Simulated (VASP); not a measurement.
AgRh:

```
CELL_PARAMETERS angstrom
2.77759 -0.02778 0.00000
-1.41285 2.41935 0.00000
0.00000 0.00000 4.80860
ATOMIC_POSITIONS crystal
Ag 0.00000 0.00000 0.50000
Rh 0.66667 0.33333 0.00000
```

Base run:

- Program: VASP 6.6.1
- Functional: PBEsol
- Potentials or basis: VASP PAW PBE potentials, release 64 (Ag, Rh_pv)
- Cutoff: 500 eV
- k mesh: 9 × 9 × 5
- Occupations: fermi-dirac, width 0.05 eV
- Spin: no spin polarisation

Its results: band gap on the k mesh zero (bands 13 and 14 overlap by 1.11 eV); pressure -10.5 GPa; largest force 0.018 eV/Å.

Problem. The run is repeated on the same cell with these changes: functional from PBEsol to PBE. What comes out?

Solution. Band gap on the k mesh zero (bands 13 and 14 overlap by 1.11 eV); pressure -2.2 GPa; largest force 0.021 eV/Å.

PBE binds less tightly than PBEsol, so the same cell stands under more pressure.

Caveats: the cell stands under tension (at least some runs); the PAW data sets were made with another functional, which shifts forces and pressure a little (at least some runs).

Wall time of the runs with 2 atoms in the input: PBE single point, 43 s; PBEsol single point, 77 s. They ran on one MPI rank of Intel Xeon 8481C. Launch command: `mpirun -np 1 vasp_std > vasp.out`. This isn't a like-for-like benchmark. The hosts were shared with other jobs.
